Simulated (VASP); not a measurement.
# MgO in VASP: a series of runs, part 2 of 2

VASP 6.6.1. The steps go on from the part before.

### 4 Single point, LDA

This run uses another cell than the first one.

File INCAR:

```
  ALGO = Normal
  DIPOL = 0.5 0.5 0.500
  EDIFF = 1E-6
  ENCUT = 520
  GGA_COMPAT = False
  IDIPOL = 3
  ISIF = 2
  ISMEAR = 0
  LASPH = True
  LCHARG = True
  LDIPOL = True
  LELF = True
  LREAL = False
  LVACPOTAV = True
  LVHAR = True
  LWAVE = False
  NBANDS = 11
  NELM = 120
  NELMDL = -8
  PREC = Accurate
  SIGMA = 0.02
```

File KPOINTS:

```
k-points
0
Gamma
  9 9 1
```

File POSCAR:

```
MgO
1.0
    3.1660000000      0.0000000000      0.0000000000
   -1.5830000000      2.7418364284      0.0000000000
    0.0000000000      0.0000000000     28.0000000000
Mg O
1 1
Direct
    0.3333333333      0.6666666667      0.5051071429
    0.6666666667      0.3333333333      0.4948928571
```

Potentials or basis: VASP PAW LDA potentials, release 64 (Mg, O).

Started as:

```sh
$ cat potpaw_LDA.64/Mg/POTCAR potpaw_LDA.64/O/POTCAR > POTCAR
$ mpirun -np 1 vasp_std > vasp.out
```

OUTCAR:

```text
EDIFF = 1E-6
   ENCUT = 520
   ISIF = 2
   ISMEAR = 0
   LASPH = True
   LREAL = False
   NELM = 120
   NELMDL = -8
   PREC = Accurate

 ion  position               nearest neighbor table
   1  0.333  0.667  0.505-   2 1.85   2 1.85   2 1.85
   2  0.667  0.333  0.495-   1 1.85   1 1.85   1 1.85

  LATTYP: Found a hexagonal cell.
 ALAT       =     3.1660000000
 C/A-ratio  =     8.8439671510

  Lattice vectors:

 A1 = (   3.1660000000,   0.0000000000,   0.0000000000)
 A2 = (  -1.5830000000,   2.7418364284,   0.0000000000)
 A3 = (   0.0000000000,   0.0000000000,  28.0000000000)

Analysis of symmetry for initial positions (statically):
=====================================================================
 Subroutine PRICEL returns:
 Original cell was already a primitive cell.

 Routine SETGRP: Setting up the symmetry group for a
 hexagonal supercell.

 Subroutine GETGRP returns: Found  6 space group operations
 (whereof  6 operations were pure point group operations)
 out of a pool of 24 trial point group operations.

The static configuration has the point symmetry C_3v.

Analysis of symmetry for dynamics (positions and initial velocities):
=====================================================================
 Subroutine PRICEL returns:
 Original cell was already a primitive cell.

 Routine SETGRP: Setting up the symmetry group for a
 hexagonal supercell.

 Subroutine GETGRP returns: Found  6 space group operations
 (whereof  6 operations were pure point group operations)
 out of a pool of 24 trial point group operations.

The dynamic configuration has the point symmetry C_3v.

 Subroutine INISYM returns: Found  6 space group operations
 (whereof  6 operations are pure point group operations),
 and found     1 'primitive' translations

----------------------------------------------------------------------------------------

                                     Primitive cell
[... 107 lines left out ...]
   LEPSILON=     F    determine dielectric tensor
   LRPA    =     F    only Hartree local field effects (RPA)
 non-spin polarized calculation
 Gauss-broadening in eV      SIGMA  =   0.02
  energy-cutoff  :      520.00
  volume of cell :      243.06
 maximum number of plane-waves:      6580
 NGX is ok and might be reduce to    24
   NGX = 11   NGY = 11   NGZ =105

 number of electron       7.9999993 magnetization

 dipolmoment           0.000000      0.000000     -0.136486 electrons x Angstroem

 Free energy of the ion-electron system (eV)
  ---------------------------------------------------
  ext. energy  EPLUGINS =         0.00000000
  ---------------------------------------------------
  free energy    TOTEN  =       -11.80694035 eV

  energy without entropy =      -11.80694035  energy(sigma->0) =      -11.80694035

 E-fermi :  -5.3062     XC(G=0):  -1.4662

 val. band max:       -5.4568067560   @ k =   0.3333   0.3333   0.0000
 cond. band min:      -2.6377144380   @ k =   0.0000   0.0000   0.0000
 fundamental gap:      2.8190923180
 Fermi energy:        -5.3062333597

 k-point     1 :       0.0000    0.0000    0.0000
  band No.  band energies     occupation
      1     -20.5870      2.00000
      2      -6.6854      2.00000
      3      -5.5840      2.00000
      4      -5.5840      2.00000
      5      -2.6377      0.00000
      6      -0.6851      0.00000
      7      -0.1921      0.00000
      8       0.6243      0.00000
      9       1.3635      0.00000
     10       2.1535      0.00000
     11       2.2736      0.00000
[... 141 lines left out ...]
 k-point    12 :       0.3333    0.3333    0.0000
  band No.  band energies     occupation
      1     -19.9727      2.00000
      2      -7.1630      2.00000
      3      -6.9513      2.00000
      4      -5.4568      2.00000
      5       2.3461      0.00000
      6       2.5761      0.00000
      7       4.2143      0.00000
      8       5.6061      0.00000
      9       5.7199      0.00000
     10       5.9415      0.00000
     11       6.0442      0.00000

------------------------ aborting loop because EDIFF is reached ----------------------------------------

  FORCE on cell =-STRESS in cart. coord.  units (eV):
  Direction    XX          YY          ZZ          XY          YZ          ZX
  --------------------------------------------------------------------------------------
  -------------------------------------------------------------------------------------
  Total        1.5694014      1.5694014     -0.3927575      0.0000000      0.0000000      0.0000000
  in kB       10.3450867     10.3450867     -2.5889557      0.0000000      0.0000000      0.0000000
  external PRESSURE =       6.0337392 kB  Pullay stress =       0.0000000 kB

 VOLUME and BASIS-vectors are now :
 -----------------------------------------------------------------------------
  energy-cutoff  :      520.00
  volume of cell :      243.06
      direct lattice vectors                 reciprocal lattice vectors
     3.166000000  0.000000000  0.000000000     0.315855970  0.182359529  0.000000000
    -1.583000000  2.741836428  0.000000000     0.000000000  0.364719058  0.000000000
     0.000000000  0.000000000 28.000000000     0.000000000  0.000000000  0.035714286

 POSITION                                       TOTAL-FORCE (eV/Angst)
 -----------------------------------------------------------------------------------
     -0.00000      1.82789     14.14300         0.000000     -0.000000     -1.324358
      1.58300      0.91395     13.85700        -0.000000      0.000000      1.324358
 -----------------------------------------------------------------------------------
    total drift:                               -0.000000      0.000000     -0.000732

  FREE ENERGIE OF THE ION-ELECTRON SYSTEM (eV)
  ---------------------------------------------------
  free  energy   TOTEN  =       -11.8069403454 eV

  energy  without entropy=      -11.8069403454  energy(sigma->0) =      -11.80694035

 vacuum level on the upper side and lower side of the slab        -0.778         2.068
```

stdout:

```text
POSCAR found type information on POSCAR MgO
 POSCAR found :  2 types and       2 ions
 scaLAPACK will be used
 LDA part: xc-table for (Slater(with rela. corr.)+CA(PZ))
 , standard interpolation
 POSCAR, INCAR and KPOINTS ok, starting setup
 FFT: planning ... GRIDC
 FFT: planning ... GRID_SOFT
 FFT: planning ... GRID
 WAVECAR not read
 entering main loop
 -----------------------------------------------------------------------------
|                                                                             |
|           W    W    AA    RRRRR   N    N  II  N    N   GGGG   !!!           |
|           W    W   A  A   R    R  NN   N  II  NN   N  G    G  !!!           |
|           W    W  A    A  R    R  N N  N  II  N N  N  G       !!!           |
|           W WW W  AAAAAA  RRRRR   N  N N  II  N  N N  G  GGG   !            |
|           WW  WW  A    A  R   R   N   NN  II  N   NN  G    G                |
|           W    W  A    A  R    R  N    N  II  N    N   GGGG   !!!           |
|                                                                             |
|     Did not find any points to average over, which means that no vacuum     |
|     field-free region was found. Please increase the size of  your cell     |
|     in the dimension of the dipole correction to obtain accurate            |
|     workfunction values.                                                    |
|                                                                             |
 -----------------------------------------------------------------------------
```

Run time: 50 s. Hardware: 1 thread of Intel Xeon 8481C, shared host; peak memory 0.27 GiB.

Results:

```yaml
Free_energy: -11.8069 eV
Largest_force: 1.324 eV/Å
Band_gap_on_the_k_mesh: 2.82 eV (least direct gap 2.95 eV)
```

Forces in eV/Å, atoms in the order of the input:
```
Mg   0.000  0.000 -1.324
O    0.000  0.000  1.324
```

Levels at points of the mesh, in eV from the valence-band top:
| k point | band 1 | band 2 | band 3 | band 4 | band 5 | band 6 | band 7 | band 8 | band 9 |
| --- | --- | --- | --- | --- | --- | --- | --- | --- | --- |
| (0.00, 0.00, 0.00) | -15.13 | -1.23 | -0.13 | -0.13 | 2.82 | 4.77 | 5.26 | 6.08 | 6.82 |

### 5 Overview

| cell | gap on the mesh (eV) | largest force (eV/Å) |
| --- | --- | --- |
| a = 3.208, b = 3.208, c = 28.000 Å, angles 90.0, 90.0, 120.0°, 2 atoms, atomic positions A | 2.79 | 1.41 |
| a = 3.166, b = 3.166, c = 28.000 Å, angles 90.0, 90.0, 120.0°, 2 atoms, atomic positions B | 0.37 | 4.24 |
| a = 3.166, b = 3.166, c = 28.000 Å, angles 90.0, 90.0, 120.0°, 2 atoms, atomic positions A | 2.82 | 1.32 |

Alike in all rows: task single point; level LDA; potentials or basis VASP PAW LDA potentials, release 64 (Mg, O); no spin polarisation; k mesh 9 × 9 × 1; cutoff (eV) 520; smearing gaussian 0.02 eV.

Caveats: semilocal functionals underestimate gaps, and a narrow one can read as zero (at least some runs).

Absolute energies hang on the potentials; compare differences alone.
